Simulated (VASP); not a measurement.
The system is HfN.

```
Hf N
1.0
     3.43321    0.00000    0.00000
    -1.71660    2.97324    0.00000
     0.00000    0.00000    3.96982
Hf N
1 1
Direct
  0.00000 0.00000 0.50000
  0.00000 0.00000 0.00000
```

* Program: VASP 6.6.1
* Task: relaxation of cell and atoms
* Functional: PBEsol-based screened hybrid with 25 % exact exchange
* Potentials or basis: VASP PAW PBE potentials, release 64 (Hf_pv, N)
* Cutoff: 600 eV
* k mesh: 5 × 5 × 4
* Occupations: fermi-dirac, width 0.05 eV
* Spin: no spin polarisation

At the start: pressure -3.7 GPa; volume 20.26 Å³/atom.

**Question.** Where does the relaxation end?

**Answer.** Over 10 steps the energy falls by 42.6 meV/atom and the volume is 20.27 Å³/atom (+0.1 %); space group P6/mmm (No. 191, to 0.1 Å) before and after.

The path:
| step | energy change (eV) | largest force (eV/Å) | pressure (GPa) | volume (Å³) |
| --- | --- | --- | --- | --- |
| 1 | 0.0000 | 0.0000 | -3.74 | 40.52 |
| 2 | 0.2221 | 0.0000 | 19.40 | 37.72 |
| 3 | -0.0784 | 0.0000 | 0.33 | 39.46 |
| 4 | -0.0794 | 0.0000 | 0.91 | 39.38 |
| 5 | -0.0795 | 0.0000 | 1.13 | 39.35 |
| 6 | -0.0839 | 0.0000 | 0.86 | 39.99 |
| 7 | -0.0844 | 0.0000 | 0.76 | 40.31 |
| 8 | -0.0816 | 0.0000 | -1.47 | 41.13 |
| 9 | -0.0852 | 0.0000 | -0.03 | 40.56 |
| 10 | -0.0852 | 0.0000 | 0.00 | 40.55 |

Final structure:
```
Hf N
1.0
     3.48999    0.00000    0.00000
    -1.74499    3.02242    0.00000
     0.00000    0.00000    3.84394
Hf N
1 1
Direct
  0.00000 0.00000 0.50000
  0.00000 0.00000 0.00000
```

Caveat: the k points lie up to 0.42 Å⁻¹ apart in the final cell, too coarse for converged energies and pressures of a metal; the PAW data sets were made with another functional, which shifts forces and pressure a little; an odd number of electrons without spin polarisation forces a metal; a magnetic or distorted state may lie lower.

The VASP run behind this (2 atoms in its input) took 64 min of wall time on one MPI rank of Intel Xeon 6975P-C (Granite Rapids). The command was `mpirun -np 1 vasp_std > vasp.out`. The host was shared with other jobs.
